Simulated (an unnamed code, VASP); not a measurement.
# Two plane-wave programs on P

```
P
1.0
     4.48959    0.00000    0.00000
    -2.24479    3.88810    0.00000
     0.00000    0.00000    6.46203
P
8
Direct
  0.08915 0.78870 0.75000
  0.21130 0.30045 0.75000
  0.69955 0.91085 0.75000
  0.69955 0.78870 0.25000
  0.21130 0.91085 0.25000
  0.08915 0.30045 0.25000
  0.33333 0.66667 0.50000
  0.33333 0.66667 0.00000
```

Alike in both runs: task relaxation of cell and atoms; functional PBE; k mesh 6 × 6 × 4; occupations gaussian, width 0.1 eV; no spin polarisation.

|  | VASP | unnamed code |
| --- | --- | --- |
| version | VASP 6.6.1 | unnamed code |
| potentials or method | VASP PAW PBE potentials, release 64 (P) | scalar-relativistic, plane waves, PAW |
| plane-wave cutoff (eV) | 600 | 420 |
| valence electrons in the cell | 40 | 40 |

```tsv
	VASP	unnamed code	unnamed code less VASP
gap on the k mesh at the Fermi level, each at its own relaxed structure (eV)	none	none	-
relaxed volume (Å³/atom)	21.03	16.40	-4.630
relaxed length of the cell vector where the two differ most in proportion (Å)	7.447	6.460	-0.9876
```

A gap of «none» marks a metal or a gap that the smearing closes. One of these differences is far larger than is usual between the two programs; its cause wasn't traced.

Noted on VASP's run: the volume moved by over 15 %.

Run times:

|  | VASP | unnamed code |
| --- | --- | --- |
| wall time | not given | 292 s |
| run on | 1 core | 1 thread |
| processor | Intel Xeon 8259CL | Intel Xeon at 2.5 GHz (Skylake/Cascade Lake) |
| launch command | `mpirun -np 1 vasp_std > vasp.out` | `dft run input.yaml --threads 1 --pin off --max-ram 2560MiB --backend cpu --events-out ev --progress --plain --runs-dir out` |

Each run was timed once on a shared host, so it is rough. The unnamed code's time covers its whole relaxation, of 15 steps. The unnamed code was a development build. These times show the scale of the cost.
